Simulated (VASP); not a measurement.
# Ti9S in VASP: single point with PBE

Aim: the single point of Ti9S with PBE.

Everything below comes from runs of VASP 6.6.1. Logs are shortened: lines on timing, memory, paths and dates and some standing lists are left out, and cuts for length are marked.

## 1. The cell of the first run

The cell holds a slab with vacuum, 10 atoms: a = 2.832 Å, b = 7.932 Å, c = 19.927 Å, α = 90.00°, β = 90.00°, γ = 90.00°.

## 2. Single point, PBE

INCAR reads:

```
  PREC = Accurate
  ENCUT = 520
  EDIFF = 1E-7
  ISMEAR = 0
  SIGMA = 0.1
  LREAL = False
  LASPH = True
  NELM = 80
  ALGO = Normal
  ISIF = 2
  LWAVE = False
  LCHARG = False
  LDIPOL = True
  IDIPOL = 3
  DIPOL = 0.5 0.5 0.331
  GGA = PE
  NBANDS = 68
```

KPOINTS reads:

```
regular mesh
0
Gamma
  9 4 1
```

POSCAR reads:

```
Ti9S
1.0
    2.8319727881      0.0000000000      0.0000000000
    0.0000000000      7.9316622551      0.0000000000
    0.0000000000      0.0000000000     19.9268841162
Ti S
9 1
Direct
    0.0000000000      0.5000000000      0.2007338416
    0.5000000000      0.1666666667      0.2007338416
    0.5000000000      0.8333333333      0.2007338416
    0.0000000000      0.0000000000      0.3122110455
    0.5000000000      0.6684928875      0.3108725352
    0.5000000000      0.3315071125      0.3108725352
    0.0000000000      0.5000000000      0.4177589340
    0.5000000000      0.1666364294      0.4228902054
    0.5000000000      0.8333635706      0.4228902054
    0.6666666667      0.3333030960      0.5107147224
```

Potentials or basis: VASP PAW PBE potentials, release 64 (Ti_sv, S).

Launch:

```sh
$ cat potpaw_PBE.64/Ti_sv/POTCAR potpaw_PBE.64/S/POTCAR > POTCAR
$ mpirun -np 1 vasp_std > vasp.out
```

OUTCAR:

```text
PREC = Accurate
   ENCUT = 520
   EDIFF = 1E-7
   ISMEAR = 0
   LREAL = False
   LASPH = True
   NELM = 80
   ISIF = 2
   GGA = PE

 ion  position               nearest neighbor table
   1  0.000  0.500  0.201-
   2  0.500  0.167  0.201-   6 2.55   3 2.64
   3  0.500  0.833  0.201-   5 2.55   2 2.64
   4  0.000  0.000  0.312-
   5  0.500  0.668  0.311-   3 2.55   9 2.59   6 2.67   7 2.89   7 2.89
   6  0.500  0.332  0.311-   2 2.55   8 2.59   5 2.67   7 2.89   7 2.89
   7  0.000  0.500  0.418-  10 2.46   6 2.89   5 2.89   5 2.89   6 2.89
   8  0.500  0.167  0.423-  10 2.24   6 2.59   9 2.64
   9  0.500  0.833  0.423-   5 2.59   8 2.64
  10  0.667  0.333  0.511-   8 2.24   7 2.46

  LATTYP: Found a simple orthorhombic cell.
 ALAT       =     2.8319727881
 B/A-ratio  =     2.8007551091
 C/A-ratio  =     7.0363967479

  Lattice vectors:

 A1 = (   2.8319727881,   0.0000000000,   0.0000000000)
 A2 = (   0.0000000000,   7.9316622551,   0.0000000000)
 A3 = (   0.0000000000,   0.0000000000,  19.9268841162)

Analysis of symmetry for initial positions (statically):
=====================================================================
 Subroutine PRICEL returns:
 Original cell was already a primitive cell.

 Routine SETGRP: Setting up the symmetry group for a
 simple orthorhombic supercell.

 Subroutine GETGRP returns: Found  1 space group operations
 (whereof  1 operations were pure point group operations)
 out of a pool of  8 trial point group operations.

The static configuration has the point symmetry C_1 .

Analysis of symmetry for dynamics (positions and initial velocities):
=====================================================================
 Subroutine PRICEL returns:
 Original cell was already a primitive cell.

 Routine SETGRP: Setting up the symmetry group for a
 simple orthorhombic supercell.

 Subroutine GETGRP returns: Found  1 space group operations
 (whereof  1 operations were pure point group operations)
 out of a pool of  8 trial point group operations.

The dynamic configuration has the point symmetry C_1 .

 Subroutine INISYM returns: Found  1 space group operations
 (whereof  1 operations are pure point group operations),
 and found     1 'primitive' translations

----------------------------------------------------------------------------------------

                                     Primitive cell

  volume of cell :     447.6027

  direct lattice vectors                    reciprocal lattice vectors
     2.831972788  0.000000000  0.000000000     0.353110738  0.000000000  0.000000000
     0.000000000  7.931662255  0.000000000     0.000000000  0.126076977  0.000000000
     0.000000000  0.000000000 19.926884116     0.000000000  0.000000000  0.050183460

  length of vectors
     2.831972788  7.931662255 19.926884116     0.353110738  0.126076977  0.050183460

  position of ions in fractional coordinates (direct lattice)
     0.000000000  0.500000000  0.200733842
     0.500000000  0.166666667  0.200733842
     0.500000000  0.833333333  0.200733842
     0.000000000  0.000000000  0.312211045
     0.500000000  0.668492888  0.310872535
     0.500000000  0.331507112  0.310872535
     0.000000000  0.500000000  0.417758934
     0.500000000  0.166636429  0.422890205
     0.500000000  0.833363571  0.422890205
     0.666666667  0.333303096  0.510714722

  ion indices of the primitive-cell ions
   primitive index   ion index
                 1           1
                 2           2
                 3           3
                 4           4
                 5           5
                 6           6
                 7           7
                 8           8
                 9           9
                10          10

----------------------------------------------------------------------------------------

 KPOINTS: regular mesh

Automatic generation of k-mesh.
 Grid dimensions read from file:
 generate k-points for:    9    4    1

 Generating k-lattice:

  Cartesian coordinates                     Fractional coordinates (reciprocal lattice)
     0.039234526  0.000000000  0.000000000     0.111111111  0.000000000  0.000000000
     0.000000000  0.031519244  0.000000000     0.000000000  0.250000000  0.000000000
     0.000000000  0.000000000  0.050183460     0.000000000  0.000000000  1.000000000

  Length of vectors
     0.039234526  0.031519244  0.050183460

  Shift w.r.t. Gamma in fractional coordinates (k-lattice)
     0.000000000  0.000000000  0.000000000

 Subroutine IBZKPT returns following result:
 ===========================================

 Found     19 irreducible k-points:

 Following reciprocal coordinates:
            Coordinates               Weight
  0.000000  0.000000  0.000000      1.000000
  0.111111  0.000000  0.000000      2.000000
  0.222222  0.000000  0.000000      2.000000
  0.333333  0.000000  0.000000      2.000000
  0.444444  0.000000  0.000000      2.000000
  0.000000  0.250000  0.000000      2.000000
[... 11 lines left out ...]
  0.333333  0.500000  0.000000      2.000000
  0.444444  0.500000  0.000000      2.000000
   k-points           NKPTS =     19   k-points in BZ     NKDIM =     19   number of bands    NBANDS=     68
   number of dos      NEDOS =    301   number of ions     NIONS =     10
   total plane-waves  NPLWV = 216000
   dimension x,y,z NGX =    24 NGY =   60 NGZ =  150
   dimension x,y,z NGXF=    48 NGYF=  120 NGZF=  300
   ions per type =               9   1
   NGX,Y,Z   is equivalent  to a cutoff of  14.09, 12.58, 12.51 a.u.
   NGXF,Y,Z  is equivalent  to a cutoff of  28.18, 25.15, 25.03 a.u.
 SYSTEM =  unknown system
   PREC   = accura    normal or accurate (medium, high low for compatibility)
   ISTART =      0    job   : 0-new  1-cont  2-samecut
   ICHARG =      2    charge: 1-file 2-atom 10-const
   ISPIN  =      1    spin polarized calculation?
   LNONCOLLINEAR =      F non collinear calculations
   LSORBIT =      F    spin-orbit coupling
   LASPH  =      T    aspherical Exc in radial PAW
   ENCUT  =  520.0 eV  38.22 Ry    6.18 a.u.   5.27 14.75 37.05*2*pi/ulx,y,z
   NELM   =     80;   NELMIN=  2; NELMDL= -5     # of ELM steps
   EDIFF  = 0.1E-06   stopping-criterion for ELM
   LREAL  =      F    real-space projection
   EDIFFG = 0.1E-05   stopping-criterion for IOM
   NSW    =      0    number of steps for IOM
   IBRION =     -1    ionic relax: 0-MD 1-quasi-New 2-CG
   NFREE  =      0    steps in history (QN), initial steepest desc. (CG)
   ISIF   =      2    stress and relaxation
   ISYM   =      2    0-nonsym 1-usesym 2-fastsym
   POTIM  = 0.5000    time-step for ionic-motion
   TEBEG  =    0.0;   TEEND  =   0.0 temperature during run
   PSTRESS=    0.0 pullay stress
   NELECT =     114.0000    total number of electrons
   NUPDOWN=      -1.0000    fix difference up-down
   EMIN   =  10.00;   EMAX   =-10.00  energy-range for DOS
   EFERMI =   0.00;   METHOD = LEGACY
   ISMEAR =     0;   SIGMA  =   0.10  broadening in eV -4-tet -1-fermi 0-gaus
   EFERMI_NEDOS =   21; number of points for ismear=-14 and -15
   IALGO  =     38    algorithm
   IMIX   =      4    mixing-type and parameters
     AMIX     =   0.40;   BMIX     =  1.00
     AMIX_MAG =   1.60;   BMIX_MAG =  1.00
  volume/ion in A,a.u.               =      44.76       302.06
  Fermi-wavevector in a.u.,A,eV,Ry     =   1.037717  1.961001 14.651520  1.076856
  Thomas-Fermi vector in A             =   2.172168
   LORBIT       =      0    0 simple, 1 ext, 2 COOP (PROOUT), +10 PAW based schemes
   GGA     = PE    functional components
   LHFCALC =     F    Hartree Fock is set to
   AEXX    =    0.0000 exact exchange contribution
   IVDW    =     0    specifies the selected vdW correction
   LEPSILON=     F    determine dielectric tensor
   LRPA    =     F    only Hartree local field effects (RPA)
 non-spin polarized calculation
 Gauss-broadening in eV      SIGMA  =   0.10
  energy-cutoff  :      520.00
  volume of cell :      447.60
 maximum number of plane-waves:     12087
 NGX is ok and might be reduce to    24

 dipolmoment           0.000000      0.000000     -0.011294 electrons x Angstroem

 number of electron     113.9999965 magnetization

 dipolmoment           0.000000      0.000000      0.046805 electrons x Angstroem

 Free energy of the ion-electron system (eV)
  ---------------------------------------------------
  ext. energy  EPLUGINS =         0.00000000
  ---------------------------------------------------
  free energy    TOTEN  =       -71.30885562 eV

  energy without entropy =      -71.22554677  energy(sigma->0) =      -71.26720119

 E-fermi :   0.4781     XC(G=0):  -5.2703

 val. band max:        0.4687828299   @ k =   0.1111   0.0000   0.0000
 cond. band min:       0.4808719558   @ k =   0.3333   0.5000   0.0000
 fundamental gap:      0.0120891259
 Fermi energy:         0.4781141371

 k-point     1 :       0.0000    0.0000    0.0000
  band No.  band energies     occupation
      1     -56.5396      2.00000
      2     -56.5356      2.00000
      3     -56.2725      2.00000
      4     -56.2349      2.00000
      5     -56.1932      2.00000
      6     -56.1709      2.00000
[... 60 lines left out ...]
     67       1.7034      0.00000
     68       1.7183      0.00000

 k-point     2 :       0.1111    0.0000    0.0000
  band No.  band energies     occupation
      1     -56.5328      2.00000
      2     -56.5290      2.00000
      3     -56.2657      2.00000
      4     -56.2283      2.00000
      5     -56.1868      2.00000
      6     -56.1645      2.00000
[... 1196 lines left out ...]
     67       1.6495      0.00000
     68       1.7592      0.00000

 k-point    19 :       0.4444    0.5000    0.0000
  band No.  band energies     occupation
      1     -56.4837      2.00000
      2     -56.4804      2.00000
      3     -56.2147      2.00000
      4     -56.1782      2.00000
      5     -56.1415      2.00000
      6     -56.1189      2.00000
[... 60 lines left out ...]
     67       1.7347      0.00000
     68       1.8239      0.00000

------------------------ aborting loop because EDIFF is reached ----------------------------------------

 vacuum level on the upper side and lower side of the slab       (xc-potential included)         0.112        -0.307

  FORCE on cell =-STRESS in cart. coord.  units (eV):
  Direction    XX          YY          ZZ          XY          YZ          ZX
  --------------------------------------------------------------------------------------
  -------------------------------------------------------------------------------------
  Total       -2.0992831      0.6557086      0.8620912      1.1666519      2.1355263      1.0462100
  in kB       -7.5143066      2.3470847      3.0858237      4.1759875      7.6440376      3.7448702
  external PRESSURE =      -0.6937994 kB  Pullay stress =       0.0000000 kB

 VOLUME and BASIS-vectors are now :
 -----------------------------------------------------------------------------
  energy-cutoff  :      520.00
  volume of cell :      447.60
      direct lattice vectors                 reciprocal lattice vectors
     2.831972788  0.000000000  0.000000000     0.353110738  0.000000000  0.000000000
     0.000000000  7.931662255  0.000000000     0.000000000  0.126076977  0.000000000
     0.000000000  0.000000000 19.926884116     0.000000000  0.000000000  0.050183460

 POSITION                                       TOTAL-FORCE (eV/Angst)
 -----------------------------------------------------------------------------------
      0.00000      3.96583      4.00000        -0.008884      0.067213      0.270741
      1.41599      1.32194      4.00000         0.004739     -0.075496     -0.044883
      1.41599      6.60972      4.00000         0.004747     -0.034825     -0.163663
      0.00000      0.00000      6.22139        -0.021213     -0.133317     -0.272463
      1.41599      5.30226      6.19472         0.027728      0.004548     -0.148776
      1.41599      2.62940      6.19472         0.016524      0.024647     -0.158556
      0.00000      3.96583      8.32463         0.110661      0.084981      0.949551
      1.41599      1.32170      8.42688        -0.803047     -0.575636     -0.426924
      1.41599      6.60996      8.42688         0.033172     -0.347474     -0.010013
      1.88798      2.64365     10.17695         0.635574      0.985359      0.004987
 -----------------------------------------------------------------------------------
    total drift:                                0.000005     -0.000015      0.000916

  FREE ENERGIE OF THE ION-ELECTRON SYSTEM (eV)
  ---------------------------------------------------
  free  energy   TOTEN  =       -71.3088556159 eV

  energy  without entropy=      -71.2255467706  energy(sigma->0) =      -71.26720119

 vacuum level on the upper side and lower side of the slab         5.144         4.707
```

It took 17 min on 1 thread of AMD EPYC 9R45 (Zen 5), shared host; peak memory 0.69 GiB.

What came out:

| Item | Value |
| --- | --- |
| Free energy | -71.3089 eV |
| Largest force | 1.173 eV/Å |
| Band gap on the k mesh | zero (bands 57 and 58 overlap by 0.29 eV) |

Forces on the atoms (eV/Å):
```
Ti  -0.009  0.067  0.271
Ti   0.005 -0.075 -0.045
Ti   0.005 -0.035 -0.164
Ti  -0.021 -0.133 -0.272
Ti   0.028  0.005 -0.149
Ti   0.017  0.025 -0.159
Ti   0.111  0.085  0.950
Ti  -0.803 -0.576 -0.427
Ti   0.033 -0.347 -0.010
S    0.636  0.985  0.005
```

Levels at points of the mesh, in eV from the Fermi level:
| k point | band 54 | band 55 | band 56 | band 57 | band 58 | band 59 | band 60 | band 61 |
| --- | --- | --- | --- | --- | --- | --- | --- | --- |
| (0.00, 0.00, 0.00) | -0.29 | -0.20 | -0.17 | -0.11 | -0.06 | 0.09 | 0.17 | 0.29 |
| (0.00, 0.50, 0.00) | -0.35 | -0.19 | -0.12 | 0.12 | 0.18 | 0.27 | 0.31 | 0.47 |
